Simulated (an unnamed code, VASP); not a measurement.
**AlP: VASP beside the unnamed code**

Contents of INCAR:

```
ALGO     = Normal         # electronic algorithm
EDIFF    = 1E-6           # SCF threshold, eV
ENCUT    = 500            # plane-wave cutoff, eV
GGA_COMPAT= False        
ISIF     = 2              # what is computed and relaxed
ISMEAR   = -1             # smearing method
LASPH    = True           # aspherical terms in the spheres
LCHARG   = True           # write CHGCAR
LELF     = True           # ELF
LREAL    = False          # projectors in reciprocal space
LVHAR    = True         
LWAVE    = False          # write WAVECAR
NBANDS   = 11             # bands
NELM     = 120            # most SCF steps
PREC     = Accurate       # precision mode
SIGMA    = 0.05           # smearing width, eV
```

The input KPOINTS:

```
k-points
0
Gamma
  8 8 8
```

The input POSCAR:

```
AlP
1.0
    0.0000000000      2.6886644034      2.6886644034
    2.6886644034      0.0000000000      2.6886644034
    2.6886644034      2.6886644034      0.0000000000
P Al
1 1
Direct
    0.7500000000      0.7500000000      0.7500000000
    0.0000000000      0.0000000000      0.0000000000
```

The input input.yaml:

```yaml
crystal:
  lattice:
    - [0.0, 2.6886644034, 2.6886644034]
    - [2.6886644034, 0.0, 2.6886644034]
    - [2.6886644034, 2.6886644034, 0.0]
  atoms:
    - { symbol: P, position: [0.75, 0.75, 0.75] }
    - { symbol: Al, position: [0.0, 0.0, 0.0] }
hamiltonian:
  xc: lda
  pseudopotentials: { kind: paw }
kpoints:
  mp_grid: { grid: [8, 8, 8] }
scf:
  occupations: { method: fermi_dirac, width: 0.05 }
output:
  forces: true
  stress: true
  eigenvalues: true
  write_density: true
  write_potential: true
  elf: true
  volumetric_format: npy
```

Alike in both runs: task single point; functional LDA; k mesh 8 × 8 × 8; occupations fermi-dirac, width 0.05 eV; no spin polarisation.

|  | VASP | unnamed code |
| --- | --- | --- |
| version | VASP 6.6.1 | unnamed code |
| potentials or method | VASP PAW LDA potentials, release 64 (P, Al) | unnamed-code PAW |
| plane-wave cutoff (eV) | 500 | 420 |
| valence electrons in the cell | 8 | 8 |

```tsv
	VASP	unnamed code	unnamed code less VASP
gap on the k mesh at the Fermi level (eV)	1.35	1.36	+0.006
least direct gap on the mesh (eV)	3.51	3.50	-0.013
pressure (GPa)	3.1	3.0	-0.06
```

LDA's correlation is that of Perdew and Zunger in VASP and of Perdew and Wang (1992) in the unnamed code.

Run times:

|  | VASP | unnamed code |
| --- | --- | --- |
| wall time | not given | 1.2 s |
| run on | 1 core | 1 thread |
| processor | Intel Xeon Platinum 8375C (Ice Lake) | Intel Xeon at 2.3 GHz |
| launch command | `mpirun -np 1 vasp_std > vasp.out` | `dft run input.yaml --threads 1 --pin off --max-ram 3584MiB --backend cpu --events-out ev --progress --plain --runs-dir out` |

Each run was timed once on a host shared with other jobs, which can slow it. A run may also have computed things that aren't shown. The unnamed code was a development build.
